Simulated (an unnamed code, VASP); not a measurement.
## KMgF3: VASP beside the unnamed code

```
K Mg F
1.0
     4.03547    0.00000    0.00000
     0.00000    4.03547    0.00000
     0.00000    0.00000    4.03547
K Mg F
1 1 3
Direct
  0.50000 0.50000 0.50000
  0.00000 0.00000 0.00000
  0.50000 0.00000 0.00000
  0.00000 0.50000 0.00000
  0.00000 0.00000 0.50000
```

Alike in both runs: functional PBE; dispersion D4; k mesh 6 × 6 × 6; no spin polarisation.

The unnamed code relaxed the structure, and its values are those at the end. VASP's run is a single point on that final structure, the one shown.

|  | VASP | unnamed code |
| --- | --- | --- |
| version | VASP 6.6.1 | unnamed code |
| potentials or method | VASP PAW PBE potentials, release 64 (K_sv, Mg, F), cutoff 520 eV | plane waves, PAW |
| occupations | gaussian, width 0.01 eV | fixed |
| valence electrons in the cell | 32 | 40 |

The unnamed code gave:

* pressure (GPa): 0.0

Task: What did VASP give for the same quantities?

Result: Pressure (GPa): -0.5.

VASP's potentials hold 32 valence electrons a cell and the unnamed code's 40, so a difference there can come from the potentials and not from the codes.
